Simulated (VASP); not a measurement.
Write the native input for VASP 6.6.1 that does the following.

```
Task                   : relaxation of cell and atoms
Functional             : PBE
Potentials or basis    : VASP PAW PBE potentials, release 64 (Eu, O)
Cutoff                 : 600 eV
k mesh                 : 14 × 14 × 14
Occupations            : gaussian, width 0.1 eV
Spin                   : collinear spin, ferromagnetic start
Starting moments       : [7.28, 0.0] μB
Dipole correction      : no
Further INCAR settings : ALGO = Normal; EDIFF = 1e-07; IBRION = 2; EDIFFG = -0.002; NSW = 100; ISIF = 3
```

The structure of EuO (mix) lies in POSCAR:

```
EuO
1.0
    0.0000000000      2.5719500000      2.5719500000
    2.5719500000      0.0000000000      2.5719500000
    2.5719500000      2.5719500000      0.0000000000
Eu O
1 1
Direct
    0.0000000000      0.0000000000      0.0000000000
    0.5000000000      0.5000000000      0.5000000000
```

One way to write it, as run:

INCAR

```
SYSTEM = EuO
ALGO     = Normal         ! electronic algorithm
EDIFF    = 1E-7           ! SCF threshold, eV
EDIFFG   = -0.002         ! ionic threshold
ENCUT    = 600            ! plane-wave cutoff, eV
GGA      = PE             ! functional
GGA_COMPAT= .False.      
IBRION   = 2              ! ionic algorithm
ISIF     = 3              ! what is computed and relaxed
ISMEAR   = 0              ! smearing method
ISPIN    = 2              ! spin polarisation
LASPH    = .True.         ! aspherical terms in the spheres
LCHARG   = .False.        ! write CHGCAR
LMAXMIX  = 6              ! l up to which the mixer works
LORBIT   = 11             ! projections on sites
LREAL    = .False.        ! projectors in reciprocal space
LWAVE    = .False.        ! write WAVECAR
MAGMOM   = 7.28 0         ! initial moments
NELM     = 200            ! most SCF steps
NELMIN   = 4            
NSW      = 100            ! ionic steps
PREC     = Accurate       ! precision mode
SIGMA    = 0.1            ! smearing width, eV
```

KPOINTS

```
k-points
0
Gamma
  14 14 14
  0 0 0
```

Potentials or basis: VASP PAW PBE potentials, release 64 (Eu, O).

Launch:

```sh
$ cat potpaw_PBE.64/Eu/POTCAR potpaw_PBE.64/O/POTCAR > POTCAR
$ mpirun -np 1 vasp_std > vasp.out
```

Results of the run:

```
Relaxed volume                                        : 16.14 Å³/atom
Relaxed cell                                          : a = 3.574 Å, b = 3.574 Å, c = 3.574 Å, α = 60.00°, β = 60.00°, γ = 60.00°
Space group after relaxing (to 0.05 Å)                : Fm-3m (No. 225)
Energy gained by relaxing                             : 12.7 meV/atom
Ionic steps                                           : 3
Pressure after relaxing                               : 0.0 GPa
Net moment                                            : 6.94 μB per cell
Site moments                                          : Eu +6.57; O -0.10 μB
Valence electrons inside the program's atomic spheres : Eu 14.83; O 4.96
```

Caveat: a cell with one magnetic atom can't hold antiferromagnetic order, which such compounds often take; without U or exact exchange the f levels are misplaced, which can close gaps and shift moments and volumes.

Wall time 7.5 min on 1 thread of Intel(R) Xeon(R) 6975P-C (Granite Rapids), with other jobs on the host, peak memory 0.32 GiB.
